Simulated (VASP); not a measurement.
Write the native input for VASP 6.6.1 that does the following.

| Property | Result |
| --- | --- |
| Task | single point |
| Functional | PBE |
| Dispersion | D3(BJ) |
| Potentials or basis | VASP PAW PBE potentials, release 64 (Al, Cu) |
| Cutoff | 520 eV |
| k mesh | 3 × 3 × 3 |
| Occupations | gaussian, width 0.15 eV |
| Spin | no spin polarisation |
| Dipole correction | no |
| Further INCAR settings | LREAL = Auto; ALGO = Normal; EDIFF = 1e-06; NBANDS = 76 |

The structure of Al32Cu (a cell with a defect) lies in POSCAR:

```
Al32Cu
1.0
    8.1000000000      0.0000000000      0.0000000000
    0.0000000000      8.1000000000      0.0000000000
    0.0000000000      0.0000000000      8.1000000000
Al Cu
32 1
Direct
    0.5029449383     -0.0101113580      0.0307632099
    0.7506544444      0.2477008642      0.0014086420
    0.7596660494      0.0004459259      0.2496891358
    0.0063981481      0.0074032099      0.0059153086
    0.2613927160      0.2536991358     -0.0103571605
    0.4990998765      0.5071976543      0.0128949383
    0.7470959259      0.7481993827      0.0049982716
    0.2463779012      0.0182720988      0.2495482716
    0.5045906173      0.2568116049      0.2499996296
    0.7538191358      0.4975229630      0.2498772840
    0.5028439506     -0.0101923457      0.4687358025
    0.7507338272      0.2478334568      0.4979524691
    0.7932527160      0.0112120988      0.7498582716
   -0.0027164198      0.5025870370      0.0015808642
    0.2465745679      0.7600122222      0.0252343210
    0.0000943210      0.2557907407      0.2497953086
    0.2453511111      0.4941162963      0.2498965432
    0.5034538272      0.7401520988      0.2497030864
    0.0062450617      0.0073940741      0.4933855556
    0.2612828395      0.2537492593      0.5102308642
    0.4986970370      0.5073006173      0.4875112346
    0.7470872840      0.7483432099      0.4947745679
    0.2255306173     -0.0299407407      0.7496635802
    0.5114140741      0.1345051852      0.7494948148
    0.7323187654      0.4836414815      0.7500337037
   -0.0067927160      0.7508445679      0.2496371605
   -0.0028729630      0.5026641975      0.4978912346
    0.2465419753      0.7603162963      0.4736651852
    0.0156623457      0.2689749383      0.7498491358
    0.2193696296      0.5853734568      0.7488876543
    0.5141432099      0.7714154321      0.7500897531
   -0.0430953086      0.7438614815      0.7500203704
    0.4233281481      0.3968895062      0.7506788889
```

One way to write it, as run:

INCAR

```
SYSTEM = Al32Cu
  PREC = Accurate
  ENCUT = 520
  EDIFF = 1E-6
  ISMEAR = 0
  SIGMA = 0.15
  LREAL = Auto
  LASPH = .True.
  NELM = 60
  ALGO = Normal
  ISIF = 2
  LWAVE = .False.
  LCHARG = .True.
  GGA = PE
  IVDW = 12
  LELF = .True.
  LVHAR = .True.
  NBANDS = 76
```

KPOINTS

```
Automatic mesh
0
Gamma
  3 3 3
  0 0 0
```

Potentials or basis: VASP PAW PBE potentials, release 64 (Al, Cu).

The run is started by

```console
$ cat potpaw_PBE.64/Al/POTCAR potpaw_PBE.64/Cu/POTCAR > POTCAR
$ mpirun -np 1 vasp_std > vasp.out
```

Results of the run:

| Quantity | Value |
| --- | --- |
| Pressure | 0.2 GPa |
| Largest force | 0.416 eV/Å |
| Band gap on the k mesh | zero (an odd number of electrons rules out a gap without spin polarisation) |
| Dispersion energy per atom | -0.347 eV |

Run time: 9.5 min on 1 thread of AMD EPYC 9R45 96-Core Processor (Zen 5), with other jobs on the host, peak memory 0.66 GiB.
